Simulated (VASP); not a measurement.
A run of VASP 6.6.1 is set up as follows.

Contents of POSCAR:

```
CsAl2
1.0
    0.0000000000      4.2392753417      4.2392753417
    4.2392753417      0.0000000000      4.2392753417
    4.2392753417      4.2392753417      0.0000000000
Cs Al
2 4
Direct
    0.0000000000      0.0000000000      0.0000000000
    0.2500000000      0.2500000000      0.2500000000
    0.6250000000      0.6250000000      0.6250000000
    0.1250000000      0.6250000000      0.6250000000
    0.6250000000      0.6250000000      0.1250000000
    0.6250000000      0.1250000000      0.6250000000
```

The input INCAR.step1:

```
PREC = Accurate
ENCUT = 600
ISMEAR = 0
SIGMA = 0.1
LREAL = False
LASPH = True
NELM = 100
GGA = PE
ALGO = Normal
EDIFF = 1E-4
LWAVE = True
LCHARG = False
```

File INCAR.step2:

```
PREC = Accurate
ENCUT = 600
EDIFF = 1E-6
ISMEAR = 0
SIGMA = 0.1
LREAL = False
LASPH = True
NELM = 100
ALGO = Normal
ISIF = 3
LWAVE = False
LCHARG = False
METAGGA = R2SCAN
LMIXTAU = True
IBRION = 2
NSW = 90
EDIFFG = -0.04
ISTART = 1
```

The input KPOINTS:

```
Automatic mesh
0
Gamma
  4 4 4
```

Potentials or basis: VASP PAW PBE potentials, release 64 (Cs_sv, Al).

Command:

```console
$ cat potpaw_PBE.64/Cs_sv/POTCAR potpaw_PBE.64/Al/POTCAR > POTCAR
$ cp INCAR.step1 INCAR
$ mpirun -np 1 vasp_std > vasp.out
$ cp INCAR.step2 INCAR
$ mpirun -np 1 vasp_std > vasp.out
```

**Question.** What does it give for the band gap on the k mesh?

**Answer.** Zero (bands 15 and 16 overlap by 1.87 eV).

**Question.** Predict the space group after relaxing (to 0.1 Å).

**Answer.** Fd-3m (No. 227).

The path:
```csv
step,energy change (eV),largest force (eV/Å),pressure (GPa),volume (Å³)
1,0.0000,0.0000,5.54,152.37
2,-0.3618,0.0000,0.70,172.57
3,-0.3710,0.0000,-0.08,177.44
```

Caveat: the volume moved by over 15 % at a fixed basis, so the end points are rough; the PAW data sets were made with another functional, which shifts forces and pressure a little; spin-orbit coupling is left out, which moves the levels of the heavy elements.

Time and hardware: the r2SCAN cell relaxation behind this (6 atoms in its input) took 13 min (wall time) on one MPI rank of virtual AMD Turin. The host was shared, so the time is rough.
